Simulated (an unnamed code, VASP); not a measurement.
One calculation of LiSi2Ni6, two programs

```xyz
9
Lattice="3.9754 0.0000 0.0000 -1.9877 3.4428 0.0000 0.0000 0.0000 7.4135" Properties=species:S:1:pos:R:3 pbc="T T T"
Li    0.0000    0.0000    0.0000
Si    0.0000    0.0000    2.4252
Si    0.0000    0.0000    4.9883
Ni    0.0000    2.2952    1.2769
Ni    0.0000    2.2952    3.7068
Ni    0.0000    2.2952    6.1366
Ni    1.9877    1.1476    1.2769
Ni    1.9877    1.1476    3.7068
Ni    1.9877    1.1476    6.1366
```

Alike in both runs: functional PBE; k mesh 12 × 12 × 6; occupations gaussian, width 0.1 eV; no spin polarisation.

The unnamed code relaxed the structure, and its values are those at the end. VASP's run is a single point on that final structure, the one shown.

|  | VASP | unnamed code |
| --- | --- | --- |
| version | VASP 6.6.1 | unnamed code |
| potentials or method | VASP PAW PBE potentials, release 64 (Li_sv, Si, Ni) | scalar-relativistic, plane waves, PAW |
| plane-wave cutoff (eV) | 520 | 420 |
| valence electrons in the cell | 71 | 119 |

The unnamed code gave:

- gap on the k mesh at the Fermi level (eV): none
- rms of the force components (eV/Å): 0.002

What did VASP give for the same quantities?

gap on the k mesh at the Fermi level (eV): none; rms of the force components (eV/Å): 0.005.

A gap of «none» marks a metal or a gap that the smearing closes. The functional is the same, so the differences come from potentials, cutoffs and numerics. VASP's potentials hold 71 valence electrons a cell and the unnamed code's 119, so a difference there can come from the potentials and not from the codes.

Noted on VASP's run: the cutoff is under 1.25 times that of the potentials, so the pressure is a little rough.

Run times:

- unnamed code: 35 s of wall time on 4 threads of an Intel Xeon at 2.7 GHz, started by `dft run input.yaml --threads 4 --pin off --max-ram 8192MiB --backend cpu --events-out ev --progress --plain --runs-dir out`.

Each run was timed once on a host shared with other jobs, which can slow it. The unnamed code's time covers its whole relaxation, of 4 steps. The unnamed code was a development build. These times show the scale of the cost.
